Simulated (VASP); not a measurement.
Here is a VASP 6.6.1 calculation.

INCAR

```
SYSTEM = Y
ALGO = Normal ; EDIFF = 1E-8
ENCUT = 520 ; GGA = PE
ISIF = 2 ; ISMEAR = -1
LASPH = .TRUE. ; LCHARG = .FALSE.
LEFG = .TRUE. ; LREAL = .FALSE.
LWAVE = .FALSE. ; NBANDS = 12
NELM = 100 ; PREC = Accurate
SIGMA = 0.03
```

KPOINTS

```
k-points
0
G
  12 12 12
  0 0 0
```

The input POSCAR:

```
Y
1.0
    0.0000000000      2.5319227269      2.5319227269
    2.5319227269      0.0000000000      2.5319227269
    2.5319227269      2.5319227269      0.0000000000
Y
1
Direct
    0.0000000000      0.0000000000      0.0000000000
```

Potentials or basis: VASP PAW PBE potentials, release 64 (Y_sv).

Run with:

```sh
$ cat potpaw_PBE.64/Y_sv/POTCAR > POTCAR
$ mpirun -np 1 vasp_std > vasp.out
```

**Question.** What does it give for the pressure?

**Answer.** -0.1 GPa.

Caveat: without QUAD_EFG the Cq values of the log hold for a quadrupole moment of 1 mb, not for the nuclei.

Timing: the VASP run behind this took 29 s of wall time on one MPI rank of Intel Xeon Platinum 8259CL (Skylake/Cascade Lake). The host was shared with other jobs, which can slow a run.
